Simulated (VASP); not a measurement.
# CdSe (F-43m) in VASP: notebook

The runs below take CdSe through single point, with LDA.

Program: VASP 6.6.1. These are calculated values, not measurements. Logs are shortened: lines on timing, memory, paths and dates and some standing lists are left out, and cuts for length are marked.

### Step 1. The cell of the first run

The structure is cubic, space group F-43m (No. 216). The conventional cell has a = 6.008 Å, b = 6.008 Å, c = 6.008 Å, α = 90.00°, β = 90.00°, γ = 90.00°. Within 3.4 Å of Cd (site symmetry -43m) lie 4 Se at 2.60 Å. Se (site symmetry -43m) has 4 Cd at 2.60 Å within 3.4 Å.

### Step 2. Single point, LDA

INCAR reads:

```
SYSTEM = CdSe
  PREC = Accurate
  ENCUT = 500
  EDIFF = 1E-6
  ISMEAR = 0
  SIGMA = 0.02
  LREAL = .False.
  LASPH = .True.
  NELM = 120
  ALGO = Normal
  ISIF = 2
  LWAVE = .False.
  LCHARG = .False.
  GGA = CA
  NBANDS = 16
  GGA_COMPAT = .False.
```

KPOINTS reads:

```
regular mesh
0
Gamma
  10 10 10
  0 0 0
```

POSCAR reads:

```
CdSe
1.0
    0.0000000000      3.0039008601      3.0039008601
    3.0039008601      0.0000000000      3.0039008601
    3.0039008601      3.0039008601      0.0000000000
Cd Se
1 1
Direct
    0.0000000000      0.0000000000      0.0000000000
    0.2500000000      0.2500000000      0.2500000000
```

Potentials or basis: VASP PAW LDA potentials, release 64 (Cd, Se).

The run is started by

```bash
$ cat potpaw_LDA.64/Cd/POTCAR potpaw_LDA.64/Se/POTCAR > POTCAR
$ mpirun -np 1 vasp_std > vasp.out
```

OUTCAR:

```text
SYSTEM = CdSe
   PREC = Accurate
   ENCUT = 500
   EDIFF = 1E-6
   ISMEAR = 0
   LREAL = .False.
   LASPH = .True.
   NELM = 120
   ISIF = 2
   GGA = CA

 ion  position               nearest neighbor table
   1  0.000  0.000  0.000-   2 2.60   2 2.60   2 2.60   2 2.60
   2  0.250  0.250  0.250-   1 2.60   1 2.60   1 2.60   1 2.60

  LATTYP: Found a face centered cubic cell.
 ALAT       =     6.0078017202

  Lattice vectors:

 A1 = (   0.0000000000,   3.0039008601,   3.0039008601)
 A2 = (   3.0039008601,   0.0000000000,   3.0039008601)
 A3 = (   3.0039008601,   3.0039008601,   0.0000000000)

Analysis of symmetry for initial positions (statically):
=====================================================================
 Subroutine PRICEL returns:
 Original cell was already a primitive cell.

 Routine SETGRP: Setting up the symmetry group for a
 face centered cubic supercell.

 Subroutine GETGRP returns: Found 24 space group operations
 (whereof 24 operations were pure point group operations)
 out of a pool of 48 trial point group operations.

The static configuration has the point symmetry T_d .

Analysis of symmetry for dynamics (positions and initial velocities):
=====================================================================
 Subroutine PRICEL returns:
 Original cell was already a primitive cell.

 Routine SETGRP: Setting up the symmetry group for a
 face centered cubic supercell.

 Subroutine GETGRP returns: Found 24 space group operations
 (whereof 24 operations were pure point group operations)
 out of a pool of 48 trial point group operations.

The dynamic configuration has the point symmetry T_d .

 Subroutine INISYM returns: Found 24 space group operations
 (whereof 24 operations are pure point group operations),
 and found     1 'primitive' translations

----------------------------------------------------------------------------------------

                                     Primitive cell

  volume of cell :      54.2109

  direct lattice vectors                    reciprocal lattice vectors
     0.000000000  3.003900860  3.003900860    -0.166450234  0.166450234  0.166450234
     3.003900860  0.000000000  3.003900860     0.166450234 -0.166450234  0.166450234
     3.003900860  3.003900860  0.000000000     0.166450234  0.166450234 -0.166450234

  length of vectors
     4.248157336  4.248157336  4.248157336     0.288300262  0.288300262  0.288300262

  position of ions in fractional coordinates (direct lattice)
     0.000000000  0.000000000  0.000000000
     0.250000000  0.250000000  0.250000000

  ion indices of the primitive-cell ions
   primitive index   ion index
                 1           1
                 2           2

----------------------------------------------------------------------------------------

 KPOINTS: regular mesh

Automatic generation of k-mesh.
 Grid dimensions read from file:
 generate k-points for:   10   10   10

 Generating k-lattice:

  Cartesian coordinates                     Fractional coordinates (reciprocal lattice)
    -0.016645023  0.016645023  0.016645023     0.100000000  0.000000000  0.000000000
     0.016645023 -0.016645023  0.016645023     0.000000000  0.100000000  0.000000000
     0.016645023  0.016645023 -0.016645023     0.000000000  0.000000000  0.100000000

  Length of vectors
     0.028830026  0.028830026  0.028830026

  Shift w.r.t. Gamma in fractional coordinates (k-lattice)
     0.000000000  0.000000000  0.000000000

 Subroutine IBZKPT returns following result:
 ===========================================

 Found     47 irreducible k-points:

 Following reciprocal coordinates:
            Coordinates               Weight
  0.000000  0.000000  0.000000      1.000000
  0.100000  0.000000  0.000000      8.000000
  0.200000  0.000000  0.000000      8.000000
  0.300000  0.000000  0.000000      8.000000
  0.400000  0.000000  0.000000      8.000000
  0.500000  0.000000  0.000000      4.000000
[... 16 lines left out ...]
  0.300000  0.300000  0.000000      6.000000
  0.400000  0.300000  0.000000     24.000000
 [... further k-points ...]
   k-points           NKPTS =     47   k-points in BZ     NKDIM =     47   number of bands    NBANDS=     16
   number of dos      NEDOS =    301   number of ions     NIONS =      2
   total plane-waves  NPLWV =  32768
   dimension x,y,z NGX =    32 NGY =   32 NGZ =   32
   dimension x,y,z NGXF=    64 NGYF=   64 NGZF=   64
   ions per type =               1   1
   NGX,Y,Z   is equivalent  to a cutoff of  12.52, 12.52, 12.52 a.u.
   NGXF,Y,Z  is equivalent  to a cutoff of  25.05, 25.05, 25.05 a.u.
 SYSTEM =  CdSe
   PREC   = accura    normal or accurate (medium, high low for compatibility)
   ISTART =      0    job   : 0-new  1-cont  2-samecut
   ICHARG =      2    charge: 1-file 2-atom 10-const
   ISPIN  =      1    spin polarized calculation?
   LNONCOLLINEAR =      F non collinear calculations
   LSORBIT =      F    spin-orbit coupling
   LASPH  =      T    aspherical Exc in radial PAW
   ENCUT  =  500.0 eV  36.75 Ry    6.06 a.u.   7.75  7.75  7.75*2*pi/ulx,y,z
   NELM   =    120;   NELMIN=  2; NELMDL= -5     # of ELM steps
   EDIFF  = 0.1E-05   stopping-criterion for ELM
   LREAL  =      F    real-space projection
   EDIFFG = 0.1E-04   stopping-criterion for IOM
   NSW    =      0    number of steps for IOM
   IBRION =     -1    ionic relax: 0-MD 1-quasi-New 2-CG
   NFREE  =      0    steps in history (QN), initial steepest desc. (CG)
   ISIF   =      2    stress and relaxation
   ISYM   =      2    0-nonsym 1-usesym 2-fastsym
   POTIM  = 0.5000    time-step for ionic-motion
   TEBEG  =    0.0;   TEEND  =   0.0 temperature during run
   PSTRESS=    0.0 pullay stress
   NELECT =      18.0000    total number of electrons
   NUPDOWN=      -1.0000    fix difference up-down
   EMIN   =  10.00;   EMAX   =-10.00  energy-range for DOS
   EFERMI =   0.00;   METHOD = LEGACY
   ISMEAR =     0;   SIGMA  =   0.02  broadening in eV -4-tet -1-fermi 0-gaus
   EFERMI_NEDOS =   21; number of points for ismear=-14 and -15
   IALGO  =     38    algorithm
   IMIX   =      4    mixing-type and parameters
     AMIX     =   0.40;   BMIX     =  1.00
     AMIX_MAG =   1.60;   BMIX_MAG =  1.00
  volume/ion in A,a.u.               =      27.11       182.92
  Fermi-wavevector in a.u.,A,eV,Ry     =   1.133627  2.142244 17.484977  1.285110
  Thomas-Fermi vector in A             =   2.270330
   LORBIT       =      0    0 simple, 1 ext, 2 COOP (PROOUT), +10 PAW based schemes
   GGA     = CA    functional components
   LHFCALC =     F    Hartree Fock is set to
   AEXX    =    0.0000 exact exchange contribution
   IVDW    =     0    specifies the selected vdW correction
   LEPSILON=     F    determine dielectric tensor
   LRPA    =     F    only Hartree local field effects (RPA)
 non-spin polarized calculation
 Gauss-broadening in eV      SIGMA  =   0.02
  energy-cutoff  :      500.00
  volume of cell :       54.21
 maximum number of plane-waves:      1392
   NGX = 15   NGY = 15   NGZ = 15

 number of electron      17.9999994 magnetization

 Free energy of the ion-electron system (eV)
  ---------------------------------------------------
  ext. energy  EPLUGINS =         0.00000000
  ---------------------------------------------------
  free energy    TOTEN  =        -6.76227380 eV

  energy without entropy =       -6.76227380  energy(sigma->0) =       -6.76227380

 E-fermi :   1.2709     XC(G=0):  -9.4550

 val. band max:        1.1215286289   @ k =   0.0000   0.0000   0.0000
 cond. band min:       1.5602810689   @ k =   0.0000   0.0000   0.0000
 fundamental gap:      0.4387524400
 Fermi energy:         1.2709315042

 k-point     1 :       0.0000    0.0000    0.0000
  band No.  band energies     occupation
      1     -11.7414      2.00000
      2      -6.9666      2.00000
      3      -6.9666      2.00000
      4      -6.9666      2.00000
      5      -6.5455      2.00000
      6      -6.5455      2.00000
[... 8 lines left out ...]
     15      12.2994      0.00000
     16      12.2994      0.00000

 k-point     2 :       0.1000    0.0000    0.0000
  band No.  band energies     occupation
      1     -11.7027      2.00000
      2      -6.9540      2.00000
      3      -6.9540      2.00000
      4      -6.9363      2.00000
      5      -6.5465      2.00000
      6      -6.5465      2.00000
[... 8 lines left out ...]
     15      11.5970      0.00000
     16      11.5970      0.00000

 k-point     3 :       0.2000    0.0000    0.0000
  band No.  band energies     occupation
      1     -11.6003      2.00000
      2      -6.9229      2.00000
      3      -6.9229      2.00000
      4      -6.8333      2.00000
      5      -6.5463      2.00000
      6      -6.5463      2.00000
[... 8 lines left out ...]
     15      11.1311      0.00000
     16      11.3186      0.00000

 k-point     4 :       0.3000    0.0000    0.0000
  band No.  band energies     occupation
      1     -11.4720      2.00000
      2      -6.8897      2.00000
      3      -6.8897      2.00000
      4      -6.6367      2.00000
      5      -6.5390      2.00000
      6      -6.5390      2.00000
[... 8 lines left out ...]
     15      11.4061      0.00000
     16      11.4061      0.00000
[... 324 lines left out ...]
 k-point    22 :      -0.2000    0.2000    0.0000
  band No.  band energies     occupation
      1     -11.4288      2.00000
      2      -6.8698      2.00000
      3      -6.8559      2.00000
      4      -6.6334      2.00000
      5      -6.5633      2.00000
      6      -6.4844      2.00000
[... 8 lines left out ...]
     15      12.3735      0.00000
     16      13.5007      0.00000

 k-point    23 :       0.3000    0.3000    0.0000
  band No.  band energies     occupation
      1     -11.3848      2.00000
      2      -6.7848      2.00000
      3      -6.7848      2.00000
      4      -6.7690      2.00000
      5      -6.5091      2.00000
      6      -6.5021      2.00000
[... 8 lines left out ...]
     15      13.0091      0.00000
     16      15.0500      0.00000

 k-point    24 :       0.4000    0.3000    0.0000
  band No.  band energies     occupation
      1     -11.3034      2.00000
      2      -6.7855      2.00000
      3      -6.7480      2.00000
      4      -6.7046      2.00000
      5      -6.4953      2.00000
      6      -6.3788      2.00000
[... 8 lines left out ...]
     15      13.4163      0.00000
     16      14.8838      0.00000

 [... further k-points ...]

------------------------ aborting loop because EDIFF is reached ----------------------------------------

  FORCE on cell =-STRESS in cart. coord.  units (eV):
  Direction    XX          YY          ZZ          XY          YZ          ZX
  --------------------------------------------------------------------------------------
  -------------------------------------------------------------------------------------
  Total        0.1630790      0.1630790      0.1630790     -0.0000000     -0.0000000      0.0000000
  in kB        4.8197197      4.8197197      4.8197197     -0.0000000     -0.0000000      0.0000000
  external PRESSURE =       4.8197197 kB  Pullay stress =       0.0000000 kB

 VOLUME and BASIS-vectors are now :
 -----------------------------------------------------------------------------
  energy-cutoff  :      500.00
  volume of cell :       54.21
      direct lattice vectors                 reciprocal lattice vectors
     0.000000000  3.003900860  3.003900860    -0.166450234  0.166450234  0.166450234
     3.003900860  0.000000000  3.003900860     0.166450234 -0.166450234  0.166450234
     3.003900860  3.003900860  0.000000000     0.166450234  0.166450234 -0.166450234

 POSITION                                       TOTAL-FORCE (eV/Angst)
 -----------------------------------------------------------------------------------
      0.00000      0.00000      0.00000        -0.000000     -0.000000     -0.000000
      1.50195      1.50195      1.50195         0.000000      0.000000      0.000000
 -----------------------------------------------------------------------------------
    total drift:                                0.000000      0.000000     -0.000000

  FREE ENERGIE OF THE ION-ELECTRON SYSTEM (eV)
  ---------------------------------------------------
  free  energy   TOTEN  =        -6.7622738016 eV

  energy  without entropy=       -6.7622738016  energy(sigma->0) =       -6.76227380
```

It took 23 s on 1 thread of Intel Xeon 8481C, shared host; peak memory 0.18 GiB.

Results:

```yaml
Free_energy: -6.7623 eV
Pressure: 0.5 GPa
Band_gap_on_the_k_mesh: 0.44 eV
```

Caveat: semilocal functionals underestimate gaps, and a narrow one can read as zero.

### Step 3. Single point, LDA

This run uses another cell than the first one, of 28.94 Å³/atom.

INCAR reads:

```
PREC = Accurate
ENCUT = 500
EDIFF = 1E-6
ISMEAR = 0
SIGMA = 0.1
LREAL = F
LASPH = T
NELM = 120
ALGO = Normal
ISIF = 2
LWAVE = F
LCHARG = F
GGA = CA
NBANDS = 16
GGA_COMPAT = F
```

KPOINTS reads:

```
Automatic mesh
0
Gamma
  6 6 6
```

POSCAR reads:

```
CdSe
1.0
    0.0000000000      3.0702712000      3.0702712000
    3.0702712000      0.0000000000      3.0702712000
    3.0702712000      3.0702712000      0.0000000000
Cd Se
1 1
Direct
    0.0000000000      0.0000000000      0.0000000000
    0.2500000000      0.2500000000      0.2500000000
```

Potentials or basis: VASP PAW LDA potentials, release 64 (Cd, Se).

The run is started by

```bash
$ cat potpaw_LDA.64/Cd/POTCAR potpaw_LDA.64/Se/POTCAR > POTCAR
$ mpirun -np 1 vasp_std > vasp.out
```

Wall time 8.4 s (1 thread of Intel Xeon 8481C, shared host); peak memory 0.15 GiB.

The run converged. Its results:

- Free energy: -6.7267 eV
- Pressure: -2.9 GPa
- Band gap on the k mesh: 0.30 eV

Levels at points of the mesh, in eV from the valence-band top:
```tsv
k point	band 7	band 8	band 9	band 10	band 11	band 12
(0.00, 0.00, 0.00)	0.00	0.00	0.00	0.30	5.79	5.79
(0.50, 0.00, 0.00)	-4.32	-0.72	-0.72	2.16	6.30	6.30
(0.50, 0.50, 0.00)	-4.04	-1.79	-1.79	2.98	3.58	8.74
```

Caveat: semilocal functionals underestimate gaps, and a narrow one can read as zero.
